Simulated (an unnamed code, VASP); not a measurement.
One calculation of Os, two programs

```
Os
1.0
    -1.51829    1.51829    1.51829
     1.51829   -1.51829    1.51829
     1.51829    1.51829   -1.51829
Os
1
Direct
  0.00000 0.00000 0.00000
```

Alike in both runs: task relaxation of cell and atoms; functional LDA; k mesh 16 × 16 × 16; occupations gaussian, width 0.1 eV; no spin polarisation.

|  | VASP | unnamed code |
| --- | --- | --- |
| version | VASP 6.6.1 | unnamed code |
| potentials or method | VASP PAW LDA potentials, release 64 (Os) | scalar-relativistic, plane waves, PAW |
| plane-wave cutoff (eV) | 600 | 420 |
| valence electrons in the cell | 8 | 16 |

```csv
,VASP,unnamed code,unnamed code less VASP
"gap on the k mesh at the Fermi level, each at its own relaxed structure (eV)",none,none,-
relaxed volume (Å³/atom),14.19,14.15,-0.043
relaxed length of the cell vector where the two differ most in proportion (Å),2.642,2.639,-0.0027
```

The unnamed code warns that its potentials were made for another functional, while VASP's fit it. LDA's correlation is that of Perdew and Zunger in VASP and of Perdew and Wang (1992) in the unnamed code. A gap of «none» marks a metal or a gap that the smearing closes. VASP's potentials hold 8 valence electrons a cell and the unnamed code's 16, so a difference there can come from the potentials and not from the codes.

Spin-orbit coupling is off throughout.

Run times:

- unnamed code: 16 s of wall time on 2 threads of an Intel Xeon at 2.6 GHz (Ice Lake), started by `dft run input.yaml --threads 2 --pin off --max-ram 6144MiB --backend cpu --events-out ev --progress --plain --runs-dir out`.

Each time is that of a single run on a shared host, so it is rough. The unnamed code's time covers its whole relaxation, of 5 steps. The unnamed code was a development build.
